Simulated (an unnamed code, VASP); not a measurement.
## One calculation of GaN, two programs

```
Ga N
1.0
     3.00935    0.00000    0.00000
    -1.50467    2.60617    0.00000
     0.00000    0.00000    4.90060
Ga N
2 2
Direct
  0.33333 0.66667 0.99932
  0.66667 0.33333 0.49932
  0.33333 0.66667 0.37568
  0.66667 0.33333 0.87568
```

Change from the starting cell: hydrostatic strain -5.5%.

Alike in both runs: task single point; functional r2SCAN; k mesh 12 × 12 × 6; no spin polarisation.

|  | VASP | unnamed code |
| --- | --- | --- |
| version | VASP 6.6.1 | unnamed code |
| potentials or method | VASP PAW PBE potentials, release 64 (Ga_d, N) | plane waves, PAW |
| plane-wave cutoff (eV) | 520 | 500 |
| occupations | gaussian, width 0.01 eV | fixed |
| valence electrons in the cell | 36 | 36 |

|  | VASP | unnamed code | unnamed code less VASP |
| --- | --- | --- | --- |
| gap on the k mesh at the Fermi level (eV) | 3.50 | 3.52 | +0.016 |
| pressure (GPa) | 49.2 | 47.5 | -1.77 |
| traceless stress, the component that is largest in VASP (GPa) | 0.16 | 0.23 | +0.075 |

VASP's potentials were made for PBE, not for r2SCAN. Both programs put the cell under a high pressure, so it lies far from rest at this level.

Time and hardware:

- unnamed code: 4.6 s of wall time on 4 threads of an Arm Neoverse V1, started by `dft run input.yaml --threads 4 --pin off --max-ram 5529MiB --backend cpu --events-out ev --progress --plain --runs-dir out`.

Each time is that of a single run on a shared host, so it is rough. A run may also have computed things that aren't shown. The unnamed code was a development build. These times show the scale of the cost.
